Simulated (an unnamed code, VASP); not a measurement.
# Two plane-wave programs on BP

```
B P
1.0
     3.16454    0.00000    0.00000
     0.00000    4.47534    0.00000
     0.00000    0.00000    3.23030
B P
2 2
Direct
  0.00000 0.99903 0.00001
  0.50000 0.49903 0.50001
  0.50000 0.25097 0.00001
  0.00000 0.75097 0.50001
```

Alike in both runs: task single point; functional PBE; k mesh 8 × 6 × 8; occupations gaussian, width 0.02 eV; no spin polarisation.

```csv
,VASP,unnamed code
version,VASP 6.6.1,unnamed code
potentials or method,"VASP PAW PBE potentials, release 64 (B, P), cutoff 500 eV","scalar-relativistic, plane waves, PAW"
valence electrons in the cell,16,16
```

|  | VASP | unnamed code | unnamed code less VASP |
| --- | --- | --- | --- |
| gap on the k mesh at the Fermi level (eV) | 1.01 | 1.01 | +0.005 |
| least direct gap on the mesh (eV) | 1.04 | 1.05 | +0.005 |
| pressure (GPa) | 4.6 | 4.8 | +0.23 |

Run times:

|  | VASP | unnamed code |
| --- | --- | --- |
| wall time | not given | 4.5 s |
| run on | 1 core | 8 threads |
| processor | Intel Xeon Platinum 8375C (Ice Lake) | Intel Xeon at 2.5 GHz (Skylake/Cascade Lake) |
| launch command | `mpirun -np 1 vasp_std > vasp.out` | `dft run input.yaml --threads 8 --pin off --max-ram 22528MiB --backend cpu --events-out ev --progress --plain --runs-dir out` |

Each run was timed once on a host shared with other jobs, which can slow it. A time includes anything else that the run computed. The unnamed code was a development build.
